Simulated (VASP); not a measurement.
# YbSe2 (Fm-3m) in VASP: single point with PBE

Aim: the single point of YbSe2 with PBE.

Program: VASP 6.6.1. These are calculated values, not measurements. Logs are shortened: lines on timing, memory, paths and dates and some standing lists are left out, and cuts for length are marked.

### Step 1. The cell of the first run

Symmetry: Fm-3m, No. 225, cubic system. The conventional cell has a = 6.817 Å, b = 6.817 Å, c = 6.817 Å, α = 90.00°, β = 90.00°, γ = 90.00°. Yb (site symmetry m-3m) has 8 Se at 2.95 Å within 3.9 Å. Se (site symmetry -43m) has 4 Yb at 2.95 Å and 6 Se at 3.41 Å within 3.9 Å.

### Step 2. Single point, PBE, collinear spin, ferromagnetic start

File INCAR:

```
ALGO = Normal
EDIFF = 1E-6
ENCUT = 520
GGA = PE
ISIF = 2
ISMEAR = 0
ISPIN = 2
LASPH = True
LCHARG = False
LMAXMIX = 6
LORBIT = 11
LREAL = False
LWAVE = False
MAGMOM = 1 0 0
NBANDS = 29
NELM = 150
PREC = Accurate
SIGMA = 0.05
```

File KPOINTS:

```
k-points
0
Gamma
  15 15 15
```

File POSCAR:

```
YbSe2
1.0
    0.0000000000      3.4085997213      3.4085997213
    3.4085997213      0.0000000000      3.4085997213
    3.4085997213      3.4085997213      0.0000000000
Yb Se
1 2
Direct
    0.0000000000      0.0000000000      0.0000000000
    0.2500000000      0.2500000000      0.2500000000
    0.7500000000      0.7500000000      0.7500000000
```

Potentials or basis: VASP PAW PBE potentials, release 64 (Yb, Se).

Command:

```console
> cat potpaw_PBE.64/Yb/POTCAR potpaw_PBE.64/Se/POTCAR > POTCAR
> mpirun -np 1 vasp_std > vasp.out
```

OUTCAR:

```text
EDIFF = 1E-6
   ENCUT = 520
   GGA = PE
   ISIF = 2
   ISMEAR = 0
   ISPIN = 2
   LASPH = True
   LORBIT = 11
   LREAL = False
   NELM = 150
   PREC = Accurate

 ion  position               nearest neighbor table
   1  0.000  0.000  0.000-   3 2.95   3 2.95   3 2.95   2 2.95   3 2.95   2 2.95   2 2.95   2 2.95

   2  0.250  0.250  0.250-   1 2.95   1 2.95   1 2.95   1 2.95
   3  0.750  0.750  0.750-   1 2.95   1 2.95   1 2.95   1 2.95

  LATTYP: Found a face centered cubic cell.
 ALAT       =     6.8171994426

  Lattice vectors:

 A1 = (   0.0000000000,   3.4085997213,   3.4085997213)
 A2 = (   3.4085997213,   0.0000000000,   3.4085997213)
 A3 = (   3.4085997213,   3.4085997213,   0.0000000000)

Analysis of symmetry for initial positions (statically):
=====================================================================
 Subroutine PRICEL returns:
 Original cell was already a primitive cell.

 Routine SETGRP: Setting up the symmetry group for a
 face centered cubic supercell.

 Subroutine GETGRP returns: Found 48 space group operations
[... 9 lines left out ...]

 Routine SETGRP: Setting up the symmetry group for a
 face centered cubic supercell.

 Subroutine GETGRP returns: Found 48 space group operations
 (whereof 48 operations were pure point group operations)
 out of a pool of 48 trial point group operations.

The dynamic configuration has the point symmetry O_h .

Analysis of structural, dynamic, and magnetic symmetry:
=====================================================================
 Subroutine PRICEL returns:
 Original cell was already a primitive cell.

 Routine SETGRP: Setting up the symmetry group for a
 face centered cubic supercell.

 Subroutine GETGRP returns: Found 48 space group operations
 (whereof 48 operations were pure point group operations)
 out of a pool of 48 trial point group operations.

The overall configuration has the point symmetry O_h .

 Subroutine INISYM returns: Found 48 space group operations
[... 5 lines left out ...]
                                     Primitive cell

  volume of cell :      79.2060

  direct lattice vectors                    reciprocal lattice vectors
     0.000000000  3.408599721  3.408599721    -0.146687802  0.146687802  0.146687802
     3.408599721  0.000000000  3.408599721     0.146687802 -0.146687802  0.146687802
     3.408599721  3.408599721  0.000000000     0.146687802  0.146687802 -0.146687802

  length of vectors
     4.820487955  4.820487955  4.820487955     0.254070725  0.254070725  0.254070725

  position of ions in fractional coordinates (direct lattice)
     0.000000000  0.000000000  0.000000000
     0.250000000  0.250000000  0.250000000
     0.750000000  0.750000000  0.750000000

  ion indices of the primitive-cell ions
   primitive index   ion index
                 1           1
                 2           2
                 3           3

----------------------------------------------------------------------------------------

 KPOINTS: k-points

Automatic generation of k-mesh.
 Grid dimensions read from file:
 generate k-points for:   15   15   15

 Generating k-lattice:

  Cartesian coordinates                     Fractional coordinates (reciprocal lattice)
    -0.009779187  0.009779187  0.009779187     0.066666667  0.000000000  0.000000000
     0.009779187 -0.009779187  0.009779187     0.000000000  0.066666667  0.000000000
     0.009779187  0.009779187 -0.009779187     0.000000000  0.000000000  0.066666667

  Length of vectors
     0.016938048  0.016938048  0.016938048

  Shift w.r.t. Gamma in fractional coordinates (k-lattice)
     0.000000000  0.000000000  0.000000000

 Subroutine IBZKPT returns following result:
 ===========================================

 Found    120 irreducible k-points:

 Following reciprocal coordinates:
            Coordinates               Weight
  0.000000  0.000000  0.000000      1.000000
  0.066667  0.000000  0.000000      8.000000
  0.133333  0.000000  0.000000      8.000000
  0.200000  0.000000  0.000000      8.000000
  0.266667  0.000000  0.000000      8.000000
  0.333333  0.000000  0.000000      8.000000
[... 16 lines left out ...]
  0.133333  0.133333  0.000000      6.000000
  0.200000  0.133333  0.000000     24.000000
 [... further k-points ...]
   k-points           NKPTS =    120   k-points in BZ     NKDIM =    120   number of bands    NBANDS=     29
   number of dos      NEDOS =    301   number of ions     NIONS =      3
   total plane-waves  NPLWV =  46656
   dimension x,y,z NGX =    36 NGY =   36 NGZ =   36
   dimension x,y,z NGXF=    72 NGYF=   72 NGZF=   72
   ions per type =               1   2
   NGX,Y,Z   is equivalent  to a cutoff of  12.42, 12.42, 12.42 a.u.
   NGXF,Y,Z  is equivalent  to a cutoff of  24.83, 24.83, 24.83 a.u.
 SYSTEM =  unknown system
   PREC   = accura    normal or accurate (medium, high low for compatibility)
   ISTART =      0    job   : 0-new  1-cont  2-samecut
   ICHARG =      2    charge: 1-file 2-atom 10-const
   ISPIN  =      2    spin polarized calculation?
   LNONCOLLINEAR =      F non collinear calculations
   LSORBIT =      F    spin-orbit coupling
   LASPH  =      T    aspherical Exc in radial PAW
   ENCUT  =  520.0 eV  38.22 Ry    6.18 a.u.   8.96  8.96  8.96*2*pi/ulx,y,z
   NELM   =    150;   NELMIN=  2; NELMDL= -5     # of ELM steps
   EDIFF  = 0.1E-05   stopping-criterion for ELM
   LREAL  =      F    real-space projection
   EDIFFG = 0.1E-04   stopping-criterion for IOM
   NSW    =      0    number of steps for IOM
   IBRION =     -1    ionic relax: 0-MD 1-quasi-New 2-CG
   NFREE  =      0    steps in history (QN), initial steepest desc. (CG)
   ISIF   =      2    stress and relaxation
   ISYM   =      2    0-nonsym 1-usesym 2-fastsym
   POTIM  = 0.5000    time-step for ionic-motion
   TEBEG  =    0.0;   TEEND  =   0.0 temperature during run
   PSTRESS=    0.0 pullay stress
   NELECT =      36.0000    total number of electrons
   NUPDOWN=      -1.0000    fix difference up-down
   EMIN   =  10.00;   EMAX   =-10.00  energy-range for DOS
   EFERMI =   0.00;   METHOD = LEGACY
   ISMEAR =     0;   SIGMA  =   0.05  broadening in eV -4-tet -1-fermi 0-gaus
   EFERMI_NEDOS =   21; number of points for ismear=-14 and -15
   IALGO  =     38    algorithm
   IMIX   =      4    mixing-type and parameters
     AMIX     =   0.40;   BMIX     =  1.00
     AMIX_MAG =   1.60;   BMIX_MAG =  1.00
  volume/ion in A,a.u.               =      26.40       178.17
  Fermi-wavevector in a.u.,A,eV,Ry     =   1.258702  2.378602 21.556135  1.584331
  Thomas-Fermi vector in A             =   2.392299
   LORBIT       =     11    0 simple, 1 ext, 2 COOP (PROOUT), +10 PAW based schemes
   GGA     = PE    functional components
   LHFCALC =     F    Hartree Fock is set to
   AEXX    =    0.0000 exact exchange contribution
   IVDW    =     0    specifies the selected vdW correction
   LEPSILON=     F    determine dielectric tensor
   LRPA    =     F    only Hartree local field effects (RPA)
 spin polarized calculation
 Gauss-broadening in eV      SIGMA  =   0.05
  energy-cutoff  :      520.00
  volume of cell :       79.21
 maximum number of plane-waves:      2159
   NGX = 17   NGY = 17   NGZ = 17

 number of electron      35.9999995 magnetization      -0.0127021

 number of electron      35.9999995 magnetization       0.0034180

 Free energy of the ion-electron system (eV)
  ---------------------------------------------------
  ext. energy  EPLUGINS =         0.00000000
  ---------------------------------------------------
  free energy    TOTEN  =       -13.82574710 eV

  energy without entropy =      -13.81930884  energy(sigma->0) =      -13.82252797

 E-fermi :   2.1741     XC(G=0):  -9.5705

 val. band max:        2.1739521806   @ k =   0.4000   0.3333   0.0667
 cond. band min:       2.1752674672   @ k =  -0.4000   0.4000   0.1333
 fundamental gap:      0.0013152867
 Fermi energy:         2.1740599913

 spin component 1

 k-point     1 :       0.0000    0.0000    0.0000
  band No.  band energies     occupation
      1     -49.0783      1.00000
      2     -21.2901      1.00000
      3     -21.2901      1.00000
      4     -21.2901      1.00000
      5     -10.9340      1.00000
      6      -8.7183      1.00000
[... 21 lines left out ...]
     28      10.3691      0.00000
     29      12.1661      0.00000

 k-point     2 :       0.0667    0.0000    0.0000
  band No.  band energies     occupation
      1     -49.0783      1.00000
      2     -21.2920      1.00000
      3     -21.2903      1.00000
      4     -21.2903      1.00000
      5     -10.9061      1.00000
      6      -8.7491      1.00000
[... 696 lines left out ...]
 k-point    24 :       0.2000    0.1333    0.0000
  band No.  band energies     occupation
      1     -49.0782      1.00000
      2     -21.3038      1.00000
      3     -21.2934      1.00000
      4     -21.2933      1.00000
      5     -10.6954      1.00000
      6      -8.9595      1.00000
[... 21 lines left out ...]
     28      11.2805      0.00000
     29      13.1639      0.00000

 [... further k-points ...]

 spin component 2

 k-point     1 :       0.0000    0.0000    0.0000
  band No.  band energies     occupation
      1     -49.0773      1.00000
      2     -21.2894      1.00000
      3     -21.2894      1.00000
      4     -21.2894      1.00000
      5     -10.9337      1.00000
      6      -8.7178      1.00000
[... 21 lines left out ...]
     28      10.3696      0.00000
     29      12.1663      0.00000

 k-point     2 :       0.0667    0.0000    0.0000
  band No.  band energies     occupation
      1     -49.0773      1.00000
      2     -21.2914      1.00000
      3     -21.2896      1.00000
      4     -21.2896      1.00000
      5     -10.9058      1.00000
      6      -8.7487      1.00000
[... 696 lines left out ...]
 k-point    24 :       0.2000    0.1333    0.0000
  band No.  band energies     occupation
      1     -49.0771      1.00000
      2     -21.3031      1.00000
      3     -21.2927      1.00000
      4     -21.2926      1.00000
      5     -10.6950      1.00000
      6      -8.9591      1.00000
[... 21 lines left out ...]
     28      11.2808      0.00000
     29      13.1639      0.00000

 [... further k-points ...]
[... 5 lines left out ...]
  --------------------------------------------------------------------------------------
  -------------------------------------------------------------------------------------
  Total        0.0273472      0.0273472      0.0273472      0.0000000      0.0000000     -0.0000000
  in kB        0.5531791      0.5531791      0.5531791      0.0000000      0.0000000     -0.0000000
  external PRESSURE =       0.5531791 kB  Pullay stress =       0.0000000 kB

 VOLUME and BASIS-vectors are now :
 -----------------------------------------------------------------------------
  energy-cutoff  :      520.00
  volume of cell :       79.21
      direct lattice vectors                 reciprocal lattice vectors
     0.000000000  3.408599721  3.408599721    -0.146687802  0.146687802  0.146687802
     3.408599721  0.000000000  3.408599721     0.146687802 -0.146687802  0.146687802
     3.408599721  3.408599721  0.000000000     0.146687802  0.146687802 -0.146687802

 POSITION                                       TOTAL-FORCE (eV/Angst)
 -----------------------------------------------------------------------------------
      0.00000      0.00000      0.00000        -0.000000     -0.000000     -0.000000
      1.70430      1.70430      1.70430         0.000000      0.000000      0.000000
      5.11290      5.11290      5.11290        -0.000000     -0.000000     -0.000000
 -----------------------------------------------------------------------------------
    total drift:                               -0.000000      0.000000      0.000000

  FREE ENERGIE OF THE ION-ELECTRON SYSTEM (eV)
  ---------------------------------------------------
  free  energy   TOTEN  =       -13.8257470984 eV

  energy  without entropy=      -13.8193088377  energy(sigma->0) =      -13.82252797

 total charge

# of ion       s       p       d       f       tot
--------------------------------------------------
    1        2.127   6.024   0.412  13.455  22.019
    2        1.474   2.315   0.019   0.000   3.807
    3        1.474   2.315   0.019   0.000   3.807
--------------------------------------------------
tot          5.074  10.654   0.450  13.455  29.633

 magnetization (x)

# of ion       s       p       d       f       tot
--------------------------------------------------
    1       -0.000  -0.000   0.000   0.002   0.002
    2        0.000   0.000   0.000   0.000   0.000
    3        0.000   0.000   0.000   0.000   0.000
--------------------------------------------------
tot          0.000   0.000   0.000   0.002   0.002
```

It took 19 min on 1 thread of Intel Xeon 6975P-C, shared host; peak memory 0.58 GiB.

What came out:

- Free energy: -13.8257 eV
- Pressure: 0.1 GPa
- Band gap on the k mesh: zero (filled and empty bands overlap)
- Net moment: 0.00 μB per cell
- Valence electrons inside the program's atomic spheres: Yb 22.02; Se 3.81

Levels at points of the mesh, in eV from the Fermi level:
Spin up:
```tsv
k point	band 16	band 17	band 18	band 19	band 20	band 21
(0.00, 0.00, 0.00)	-0.42	0.43	0.43	0.43	3.37	3.37
```
Spin down:
| k point | band 14 | band 15 | band 16 | band 17 | band 18 | band 19 | band 20 | band 21 | band 22 | band 23 |
| --- | --- | --- | --- | --- | --- | --- | --- | --- | --- | --- |
| (0.00, 0.00, 0.00) | -0.42 | -0.42 | -0.41 | 0.44 | 0.44 | 0.44 | 3.37 | 3.37 | 4.20 | 6.03 |

Caveat: spin-orbit coupling is left out, which moves the levels of the heavy elements; without U or exact exchange the f levels are misplaced, which can close gaps and shift moments and volumes.
